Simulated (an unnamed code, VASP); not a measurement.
## Al3Te3H2 in VASP and in the unnamed code

INCAR

```
SYSTEM = Al3Te3H2
PREC     = Accurate       ! precision mode
ENCUT    = 600            ! plane-wave cutoff, eV
EDIFF    = 1E-7           ! SCF threshold, eV
ISMEAR   = 0              ! smearing method
SIGMA    = 0.1            ! smearing width, eV
LREAL    = .False.        ! projectors in reciprocal space
LASPH    = .True.         ! aspherical terms in the spheres
NELM     = 100            ! most SCF steps
ALGO     = Normal         ! electronic algorithm
ISIF     = 3              ! what is computed and relaxed
LWAVE    = .False.        ! write WAVECAR
LCHARG   = .False.        ! write CHGCAR
GGA      = PE             ! functional
IBRION   = 2              ! ionic algorithm
NSW      = 100            ! ionic steps
EDIFFG   = -0.01          ! ionic threshold
```

Contents of KPOINTS:

```
Automatic mesh
0
Gamma
  8 8 8
  0 0 0
```

File POSCAR:

```
Al3Te3H2
1.0
    5.5864732417      0.0000000000      0.0000000000
    0.0000000000      5.5864732417      0.0000000000
    0.0000000000      0.0000000000      5.5864732417
Al Te H
3 3 2
Direct
    0.0000000000      0.5000000000      0.5000000000
    0.5000000000      0.0000000000      0.5000000000
    0.5000000000      0.5000000000      0.0000000000
    0.5000000000      0.0000000000      0.0000000000
    0.0000000000      0.5000000000      0.0000000000
    0.0000000000      0.0000000000      0.5000000000
    0.0000000000      0.0000000000      0.0000000000
    0.5000000000      0.5000000000      0.5000000000
```

Input for the unnamed code:

```yaml
crystal:
  lattice:
    - [5.5864732417, 0.0, 0.0]
    - [0.0, 5.5864732417, 0.0]
    - [0.0, 0.0, 5.5864732417]
  atoms:
    - { symbol: Al, position: [0.0, 0.5, 0.5] }
    - { symbol: Al, position: [0.5, 0.0, 0.5] }
    - { symbol: Al, position: [0.5, 0.5, 0.0] }
    - { symbol: Te, position: [0.5, 0.0, 0.0] }
    - { symbol: Te, position: [0.0, 0.5, 0.0] }
    - { symbol: Te, position: [0.0, 0.0, 0.5] }
    - { symbol: H, position: [0.0, 0.0, 0.0] }
    - { symbol: H, position: [0.5, 0.5, 0.5] }
basis:
  ecutwfc: 420
kpoints:
  mp_grid: { grid: [8, 8, 8] }
hamiltonian:
  xc: pbe
scf:
  occupations: { method: gaussian, width: 0.1 }
output:
  forces: true
  stress: true
  eigenvalues: true
relax:
  adjacent_minimum: "off"
  f_tol: 0.01
  max_steps: 80
  cell: { stress_tol: 0.05 }
```

Alike in both runs: task relaxation of cell and atoms; functional PBE; k mesh 8 × 8 × 8; occupations gaussian, width 0.1 eV; no spin polarisation.

|  | VASP | unnamed code |
| --- | --- | --- |
| version | VASP 6.6.1 | unnamed code |
| potentials or method | VASP PAW PBE potentials, release 64 (Al, Te, H) | scalar-relativistic, plane waves, PAW |
| plane-wave cutoff (eV) | 600 | 420 |
| valence electrons in the cell | 29 | 59 |

```tsv
	VASP	unnamed code	unnamed code less VASP
gap on the k mesh at the Fermi level, each at its own relaxed structure (eV)	none	none	-
relaxed volume (Å³/atom)	21.63	21.59	-0.045
relaxed length of the cell vector where the two differ most in proportion (Å)	5.573	5.569	-0.0038
```

A gap of «none» marks a metal or a gap that the smearing closes. VASP's potentials hold 29 valence electrons a cell and the unnamed code's 59, so a difference there can come from the potentials and not from the codes.

Spin-orbit coupling is off throughout.

Cost of the runs:

- unnamed code: 54 s of wall time on 1 thread of an Arm Neoverse V2, started by `dft run input.yaml --threads 1 --pin off --max-ram 2048MiB --backend cpu --events-out ev --progress --plain --runs-dir out`.

Each run was timed once on a shared host, so it is rough. The unnamed code's time covers its whole relaxation, of 4 steps. The unnamed code was a development build. These times show the scale of the cost.
